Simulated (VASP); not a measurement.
Crystal: LuH4.

```xyz
5
Lattice="-2.3213 2.3213 2.3213 2.3213 -2.3213 2.3213 2.3213 2.3213 -2.3213" Properties=species:S:1:pos:R:3 pbc="T T T"
Lu    0.0000    0.0000    0.0000
H     1.0263    1.0263    1.0263
H     1.2950    1.2950   -1.2950
H     1.2950   -1.2950    1.2950
H    -1.2950    1.2950    1.2950
```

The cell was generated, and may not be a known phase.

| Quantity | Value |
| --- | --- |
| Program | VASP 6.6.1 |
| Task | relaxation of cell and atoms |
| Functional | PBE |
| Potentials or basis | VASP PAW PBE potentials, release 64 (Lu, H) |
| Cutoff | 600 eV |
| k mesh | 6 × 6 × 6 |
| Occupations | gaussian, width 0.1 eV |
| Spin | no spin polarisation |

At the start: pressure 12.5 GPa; volume 10.01 Å³/atom.

**Question.** How do energy, volume and symmetry change on relaxing?

**Answer.** Over 7 steps the energy falls by 259.0 meV/atom and the volume is 10.93 Å³/atom (+9.2 %); space group I-43m (No. 217, to 0.1 Å) before, Im-3m (No. 229, to 0.1 Å).

The path:
```
step  energy change (eV)  largest force (eV/Å)  pressure (GPa)  volume (Å³)
   1              0.0000                2.7596           12.50        50.03
   2             -1.1193                0.8350           -0.46        55.91
   3             -1.2209                0.3534           -2.64        58.37
   4             -1.2248                0.2608           -3.27        58.94
   5             -1.2734                0.1562           -2.05        56.91
   6             -1.2929                0.0521            0.65        53.93
   7             -1.2948                0.0040           -0.04        54.63
```

Final structure:
```
Lu H
1.0
    -2.39029    2.39029    2.39029
     2.39029   -2.39029    2.39029
     2.39029    2.39029   -2.39029
Lu H
1 4
Direct
  0.00000 0.00000 0.00000
  0.49989 0.49989 0.49989
  0.00000 0.00000 0.50011
  0.00000 0.50011 0.00000
  0.50011 0.00000 0.00000
```

Caveat: an odd number of electrons without spin polarisation forces a metal; a magnetic or distorted state may lie lower.

The PBE cell relaxation behind this (5 atoms in its input) took 1.7 min of wall time on one MPI rank of Intel Xeon Platinum 8124M (Skylake/Cascade Lake). Launch command: `mpirun -np 1 vasp_std > vasp.out`. The host was shared with other jobs, which can slow a run.
